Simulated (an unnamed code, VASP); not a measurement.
## Two plane-wave programs on CaO

File INCAR:

```
SYSTEM = CaO
ALGO = Normal
EDIFF = 1E-6
ENCUT = 520
GGA = PE
ISIF = 2
ISMEAR = 0
LASPH = .True.
LCHARG = .False.
LREAL = .False.
LWAVE = .False.
NBANDS = 24
NELM = 60
PREC = Accurate
SIGMA = 0.05
```

File KPOINTS:

```
k-points
0
Gamma
  9 9 6
  0 0 0
```

POSCAR

```
CaO
1.0
    3.8722165498      0.0000000000      0.0000000000
   -1.9361082749      3.3534379011      0.0000000000
    0.0000000000      0.0000000000      4.7848400100
Ca O
2 2
Direct
    0.3333333333      0.6666666667      0.7500000000
    0.6666666667      0.3333333333      0.2500000000
    0.3333333333      0.6666666667      0.2500000000
    0.6666666667      0.3333333333      0.7500000000
```

Input for the unnamed code:

```yaml
crystal:
  lattice:
    - [3.8722165498, 0.0, 0.0]
    - [-1.9361082749, 3.3534379011, 0.0]
    - [0.0, 0.0, 4.78484001]
  atoms:
    - { symbol: Ca, position: [0.3333333333, 0.6666666667, 0.75] }
    - { symbol: Ca, position: [0.6666666667, 0.3333333333, 0.25] }
    - { symbol: O, position: [0.3333333333, 0.6666666667, 0.25] }
    - { symbol: O, position: [0.6666666667, 0.3333333333, 0.75] }
basis:
  ecutwfc: 420
kpoints:
  mp_grid: { grid: [9, 9, 6] }
hamiltonian:
  xc: pbe
scf:
  occupations: { method: gaussian, width: 0.05 }
output:
  forces: true
  stress: true
  eigenvalues: true
```

Change from the starting cell: strain -0.030 along x and y, +0.000 along z, atoms carried along.

Alike in both runs: task single point; functional PBE; k mesh 9 × 9 × 6; occupations gaussian, width 0.05 eV; no spin polarisation.

```csv
,VASP,unnamed code
version,VASP 6.6.1,unnamed code
potentials or method,"VASP PAW PBE potentials, release 64 (Ca_sv, O)","scalar-relativistic, plane waves, PAW"
plane-wave cutoff (eV),520,420
valence electrons in the cell,32,32
```

VASP gave:

| Property | Result |
| --- | --- |
| gap on the k mesh at the Fermi level (eV) | 3.48 |
| least direct gap on the mesh (eV) | 3.48 |
| pressure (GPa) | 7.8 |
| traceless stress, the component that is largest in VASP (GPa) | -2.81 |

Problem. Estimate the unnamed code's values.

Solution. gap on the k mesh at the Fermi level (eV): 3.49; least direct gap on the mesh (eV): 3.49; pressure (GPa): 7.1; traceless stress, the component that is largest in VASP (GPa): -2.71.
